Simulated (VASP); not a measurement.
# ZrIn (P4/mmm) in VASP: further runs

The runs below take ZrIn through single point, with LDA.

All numbers are computed with VASP 6.6.1; they aren't measurements. Logs are shortened: lines on timing, memory, paths and dates and some standing lists are left out, and cuts for length are marked.

## Step 1: The cell of the first run

It takes space group P4/mmm (No. 123, tetragonal). The conventional cell has a = 3.141 Å, b = 3.141 Å, c = 4.454 Å, α = 90.00°, β = 90.00°, γ = 90.00°. Within 4.1 Å of Zr (site symmetry 4/mmm) lie 4 Zr at 3.14 Å and 8 In at 3.15 Å. In (site symmetry 4/mmm) has 4 In at 3.14 Å and 8 Zr at 3.15 Å within 4.1 Å.

## Step 2: Single point, LDA, collinear spin

INCAR reads:

```
  ALGO = Normal
  EDIFF = 1E-7
  ENCUT = 520
  GGA = CA
  ISIF = 2
  ISMEAR = 1
  ISPIN = 2
  LASPH = T
  LCHARG = F
  LMAXMIX = 4
  LORBIT = 11
  LREAL = F
  LWAVE = F
  MAGMOM = 0.5 0
  NBANDS = 24
  NELM = 150
  NUPDOWN = 0.5
  PREC = Accurate
  SIGMA = 0.1
```

KPOINTS reads:

```
k-points
0
Gamma
  12 12 9
```

POSCAR reads:

```
ZrIn
1.0
    3.1406491600      0.0000000000      0.0000000000
    0.0000000000      3.1406491600      0.0000000000
    0.0000000000      0.0000000000      4.4541007200
Zr In
1 1
Direct
    0.0000000000      0.0000000000      0.0000000000
    0.5000000000      0.5000000000      0.5000000000
```

Potentials or basis: VASP PAW LDA potentials, release 64 (Zr_sv, In_d).

Launch:

```bash
> cat potpaw_LDA.64/Zr_sv/POTCAR potpaw_LDA.64/In_d/POTCAR > POTCAR
> mpirun -np 1 vasp_std > vasp.out
```

OUTCAR:

```text
EDIFF = 1E-7
   ENCUT = 520
   GGA = CA
   ISIF = 2
   ISMEAR = 1
   ISPIN = 2
   LASPH = T
   LORBIT = 11
   LREAL = F
   NELM = 150
   NUPDOWN = 0.5
   PREC = Accurate

 ion  position               nearest neighbor table
   1  0.000  0.000  0.000-   2 3.15   2 3.15   2 3.15   2 3.15   2 3.15   2 3.15   2 3.15   2 3.15

   2  0.500  0.500  0.500-   1 3.15   1 3.15   1 3.15   1 3.15   1 3.15   1 3.15   1 3.15   1 3.15

  LATTYP: Found a simple tetragonal cell.
 ALAT       =     3.1406491600
 C/A-ratio  =     1.4182102149

  Lattice vectors:

 A1 = (   3.1406491600,   0.0000000000,   0.0000000000)
 A2 = (   0.0000000000,   3.1406491600,   0.0000000000)
 A3 = (   0.0000000000,   0.0000000000,   4.4541007200)

Analysis of symmetry for initial positions (statically):
=====================================================================
 Subroutine PRICEL returns:
 Original cell was already a primitive cell.

 Routine SETGRP: Setting up the symmetry group for a
 simple tetragonal supercell.

 Subroutine GETGRP returns: Found 16 space group operations
 (whereof 16 operations were pure point group operations)
 out of a pool of 16 trial point group operations.

The static configuration has the point symmetry D_4h.

Analysis of symmetry for dynamics (positions and initial velocities):
=====================================================================
 Subroutine PRICEL returns:
 Original cell was already a primitive cell.

 Routine SETGRP: Setting up the symmetry group for a
 simple tetragonal supercell.

 Subroutine GETGRP returns: Found 16 space group operations
 (whereof 16 operations were pure point group operations)
 out of a pool of 16 trial point group operations.

The dynamic configuration has the point symmetry D_4h.

Analysis of structural, dynamic, and magnetic symmetry:
=====================================================================
 Subroutine PRICEL returns:
 Original cell was already a primitive cell.

 Routine SETGRP: Setting up the symmetry group for a
 simple tetragonal supercell.

 Subroutine GETGRP returns: Found 16 space group operations
 (whereof 16 operations were pure point group operations)
 out of a pool of 16 trial point group operations.

The overall configuration has the point symmetry D_4h.

 Subroutine INISYM returns: Found 16 space group operations
 (whereof 16 operations are pure point group operations),
 and found     1 'primitive' translations

----------------------------------------------------------------------------------------

                                     Primitive cell

  volume of cell :      43.9338

  direct lattice vectors                    reciprocal lattice vectors
     3.140649160  0.000000000  0.000000000     0.318405511  0.000000000  0.000000000
     0.000000000  3.140649160  0.000000000     0.000000000  0.318405511  0.000000000
     0.000000000  0.000000000  4.454100720     0.000000000  0.000000000  0.224512211

  length of vectors
     3.140649160  3.140649160  4.454100720     0.318405511  0.318405511  0.224512211

  position of ions in fractional coordinates (direct lattice)
     0.000000000  0.000000000  0.000000000
     0.500000000  0.500000000  0.500000000

  ion indices of the primitive-cell ions
   primitive index   ion index
                 1           1
                 2           2

----------------------------------------------------------------------------------------

 KPOINTS: k-points

Automatic generation of k-mesh.
 Grid dimensions read from file:
 generate k-points for:   12   12    9

 Generating k-lattice:

  Cartesian coordinates                     Fractional coordinates (reciprocal lattice)
     0.026533793  0.000000000  0.000000000     0.083333333  0.000000000  0.000000000
     0.000000000  0.026533793  0.000000000     0.000000000  0.083333333  0.000000000
     0.000000000  0.000000000  0.024945801     0.000000000  0.000000000  0.111111111

  Length of vectors
     0.026533793  0.026533793  0.024945801

  Shift w.r.t. Gamma in fractional coordinates (k-lattice)
     0.000000000  0.000000000  0.000000000

 Subroutine IBZKPT returns following result:
 ===========================================

 Found    140 irreducible k-points:

 Following reciprocal coordinates:
            Coordinates               Weight
  0.000000  0.000000  0.000000      1.000000
  0.083333  0.000000  0.000000      4.000000
  0.166667  0.000000  0.000000      4.000000
  0.250000  0.000000  0.000000      4.000000
  0.333333  0.000000  0.000000      4.000000
  0.416667  0.000000  0.000000      4.000000
[... 16 lines left out ...]
  0.333333  0.333333  0.000000      4.000000
  0.416667  0.333333  0.000000      8.000000
 [... further k-points ...]
   k-points           NKPTS =    140   k-points in BZ     NKDIM =    140   number of bands    NBANDS=     24
   number of dos      NEDOS =    301   number of ions     NIONS =      2
   total plane-waves  NPLWV =  20736
   dimension x,y,z NGX =    24 NGY =   24 NGZ =   36
   dimension x,y,z NGXF=    48 NGYF=   48 NGZF=   72
   ions per type =               1   1
   NGX,Y,Z   is equivalent  to a cutoff of  12.70, 12.70, 13.44 a.u.
   NGXF,Y,Z  is equivalent  to a cutoff of  25.41, 25.41, 26.87 a.u.
 SYSTEM =  unknown system
   PREC   = accura    normal or accurate (medium, high low for compatibility)
   ISTART =      0    job   : 0-new  1-cont  2-samecut
   ICHARG =      2    charge: 1-file 2-atom 10-const
   ISPIN  =      2    spin polarized calculation?
   LNONCOLLINEAR =      F non collinear calculations
   LSORBIT =      F    spin-orbit coupling
   LASPH  =      T    aspherical Exc in radial PAW
   ENCUT  =  520.0 eV  38.22 Ry    6.18 a.u.   5.84  5.84  8.28*2*pi/ulx,y,z
   NELM   =    150;   NELMIN=  2; NELMDL= -5     # of ELM steps
   EDIFF  = 0.1E-06   stopping-criterion for ELM
   LREAL  =      F    real-space projection
   EDIFFG = 0.1E-05   stopping-criterion for IOM
   NSW    =      0    number of steps for IOM
   IBRION =     -1    ionic relax: 0-MD 1-quasi-New 2-CG
   NFREE  =      0    steps in history (QN), initial steepest desc. (CG)
   ISIF   =      2    stress and relaxation
   ISYM   =      2    0-nonsym 1-usesym 2-fastsym
   POTIM  = 0.5000    time-step for ionic-motion
   TEBEG  =    0.0;   TEEND  =   0.0 temperature during run
   PSTRESS=    0.0 pullay stress
   NELECT =      25.0000    total number of electrons
   NUPDOWN=       0.5000    fix difference up-down
   EMIN   =  10.00;   EMAX   =-10.00  energy-range for DOS
   EFERMI =   0.00;   METHOD = LEGACY
   ISMEAR =     1;   SIGMA  =   0.10  broadening in eV -4-tet -1-fermi 0-gaus
   EFERMI_NEDOS =   21; number of points for ismear=-14 and -15
   IALGO  =     38    algorithm
   IMIX   =      4    mixing-type and parameters
     AMIX     =   0.40;   BMIX     =  1.00
     AMIX_MAG =   1.60;   BMIX_MAG =  1.00
  volume/ion in A,a.u.               =      21.97       148.24
  Fermi-wavevector in a.u.,A,eV,Ry     =   1.356611  2.563622 25.040058  1.840392
  Thomas-Fermi vector in A             =   2.483599
   LORBIT       =     11    0 simple, 1 ext, 2 COOP (PROOUT), +10 PAW based schemes
   GGA     = CA    functional components
   LHFCALC =     F    Hartree Fock is set to
   AEXX    =    0.0000 exact exchange contribution
   IVDW    =     0    specifies the selected vdW correction
   LEPSILON=     F    determine dielectric tensor
   LRPA    =     F    only Hartree local field effects (RPA)
 spin polarized calculation
 Methfessel and Paxton  Order N= 1 SIGMA  =   0.10
  energy-cutoff  :      520.00
  volume of cell :       43.93
 maximum number of plane-waves:      1216
 NGX is ok and might be reduce to    24

 number of electron      25.0000006 magnetization       0.5000000

 Free energy of the ion-electron system (eV)
  ---------------------------------------------------
  ext. energy  EPLUGINS =         0.00000000
  ---------------------------------------------------
  free energy    TOTEN  =       -13.24812186 eV

  energy without entropy =      -13.24746504  energy(sigma->0) =      -13.24790292

 E-fermi :   9.0431     XC(G=0): -11.4875

 val. band max:        9.5949125001   @ k =   0.4167   0.2500   0.1111
 cond. band min:       9.0462918263   @ k =   0.4167   0.0833   0.4444
 fundamental gap:     -0.5486206738
 Fermi energy:         9.6052972211

 spin component 1

 k-point     1 :       0.0000    0.0000    0.0000
  band No.  band energies     occupation
      1     -39.4077      1.00000
      2     -17.7299      1.00000
      3     -17.2375      1.00000
      4     -17.2375      1.00000
      5      -5.3322      1.00000
      6      -5.0719      1.00000
[... 16 lines left out ...]
     23      24.0847      0.00000
     24      24.1981      0.00000

 k-point     2 :       0.0833    0.0000    0.0000
  band No.  band energies     occupation
      1     -39.4036      1.00000
      2     -17.7251      1.00000
      3     -17.2824      1.00000
      4     -17.2337      1.00000
      5      -5.3100      1.00000
      6      -5.0575      1.00000
[... 16 lines left out ...]
     23      23.7891      0.00000
     24      23.9382      0.00000

 k-point     3 :       0.1667    0.0000    0.0000
  band No.  band energies     occupation
      1     -39.3924      1.00000
      2     -17.7120      1.00000
      3     -17.4037      1.00000
      4     -17.2234      1.00000
      5      -5.2579      1.00000
      6      -5.0096      1.00000
[... 16 lines left out ...]
     23      23.5001      0.00000
     24      24.6981      0.00000
[... 514 lines left out ...]
 k-point    23 :       0.3333    0.3333    0.0000
  band No.  band energies     occupation
      1     -39.3166      1.00000
      2     -17.6674      1.00000
      3     -17.6523      1.00000
      4     -17.6192      1.00000
      5      -5.0929      1.00000
      6      -5.0068      1.00000
[... 16 lines left out ...]
     23      23.7178      0.00000
     24      24.2334      0.00000

 k-point    24 :       0.4167    0.3333    0.0000
  band No.  band energies     occupation
      1     -39.3055      1.00000
      2     -17.7685      1.00000
      3     -17.6441      1.00000
      4     -17.6052      1.00000
      5      -5.1391      1.00000
      6      -5.0395      1.00000
[... 16 lines left out ...]
     23      24.1008      0.00000
     24      24.5881      0.00000

 [... further k-points ...]

 spin component 2

 k-point     1 :       0.0000    0.0000    0.0000
  band No.  band energies     occupation
      1     -39.2536      1.00000
      2     -17.5662      1.00000
      3     -17.0599      1.00000
      4     -17.0599      1.00000
      5      -5.3200      1.00000
      6      -5.0588      1.00000
[... 16 lines left out ...]
     23      24.2269      0.00000
     24      24.3724      0.00000

 k-point     2 :       0.0833    0.0000    0.0000
  band No.  band energies     occupation
      1     -39.2495      1.00000
      2     -17.5615      1.00000
      3     -17.1042      1.00000
      4     -17.0561      1.00000
      5      -5.2979      1.00000
      6      -5.0445      1.00000
[... 16 lines left out ...]
     23      23.9521      0.00000
     24      24.0764      0.00000

 k-point     3 :       0.1667    0.0000    0.0000
  band No.  band energies     occupation
      1     -39.2385      1.00000
      2     -17.5485      1.00000
      3     -17.2237      1.00000
      4     -17.0459      1.00000
      5      -5.2460      1.00000
      6      -4.9969      1.00000
[... 16 lines left out ...]
     23      23.6342      0.00000
     24      24.8103      0.00000
[... 514 lines left out ...]
 k-point    23 :       0.3333    0.3333    0.0000
  band No.  band energies     occupation
      1     -39.1637      1.00000
      2     -17.4833      1.00000
      3     -17.4681      1.00000
      4     -17.4562      1.00000
      5      -5.0799      1.00000
      6      -4.9917      1.00000
[... 16 lines left out ...]
     23      23.8669      0.00000
     24      24.3699      0.00000

 k-point    24 :       0.4167    0.3333    0.0000
  band No.  band energies     occupation
      1     -39.1528      1.00000
      2     -17.5829      1.00000
      3     -17.4600      1.00000
      4     -17.4423      1.00000
      5      -5.1256      1.00000
      6      -5.0242      1.00000
[... 16 lines left out ...]
     23      24.2575      0.00000
     24      24.7168      0.00000

 [... further k-points ...]
[... 5 lines left out ...]
  --------------------------------------------------------------------------------------
  -------------------------------------------------------------------------------------
  Total       -1.4923784     -1.4923784     -1.6681535      0.0000000      0.0000000     -0.0000000
  in kB      -54.4240240    -54.4240240    -60.8341860      0.0000000      0.0000000     -0.0000000
  external PRESSURE =     -56.5607446 kB  Pullay stress =       0.0000000 kB

 VOLUME and BASIS-vectors are now :
 -----------------------------------------------------------------------------
  energy-cutoff  :      520.00
  volume of cell :       43.93
      direct lattice vectors                 reciprocal lattice vectors
     3.140649160  0.000000000  0.000000000     0.318405511  0.000000000  0.000000000
     0.000000000  3.140649160  0.000000000     0.000000000  0.318405511  0.000000000
     0.000000000  0.000000000  4.454100720     0.000000000  0.000000000  0.224512211

 POSITION                                       TOTAL-FORCE (eV/Angst)
 -----------------------------------------------------------------------------------
      0.00000      0.00000      0.00000         0.000000      0.000000      0.000000
      1.57032      1.57032      2.22705         0.000000      0.000000      0.000000
 -----------------------------------------------------------------------------------
    total drift:                                0.000000      0.000000     -0.000000

  FREE ENERGIE OF THE ION-ELECTRON SYSTEM (eV)
  ---------------------------------------------------
  free  energy   TOTEN  =       -13.2481218594 eV

  energy  without entropy=      -13.2474650443  energy(sigma->0) =      -13.24790292

 total charge

# of ion       s       p       d       tot
------------------------------------------
    1        2.174   5.953   1.693   9.820
    2        0.881   0.854   9.843  11.578
--------------------------------------------------
tot          3.056   6.807  11.536  21.398

 magnetization (x)

# of ion       s       p       d       tot
------------------------------------------
    1        0.008   0.009   0.264   0.281
    2        0.001   0.023   0.008   0.032
--------------------------------------------------
tot          0.009   0.032   0.272   0.313
```

It took 2.3 min on 1 thread of Intel Xeon Platinum 8259CL at 2.50GHz (Skylake/Cascade Lake), shared host; peak memory 0.31 GiB.

Results:

```
Free energy                                           : -13.2481 eV
Pressure                                              : -5.7 GPa
Net moment                                            : 0.50 μB per cell
Site moments                                          : Zr +0.28; In +0.03 μB
Valence electrons inside the program's atomic spheres : Zr 9.82; In 11.58
```

Caveat: the cell stands under tension; spin-orbit coupling is left out, which moves the levels of the heavy elements; the total moment is fixed, so each spin has its own Fermi level and the state may be an excited one.

(Part 1 of 2 ends here.)
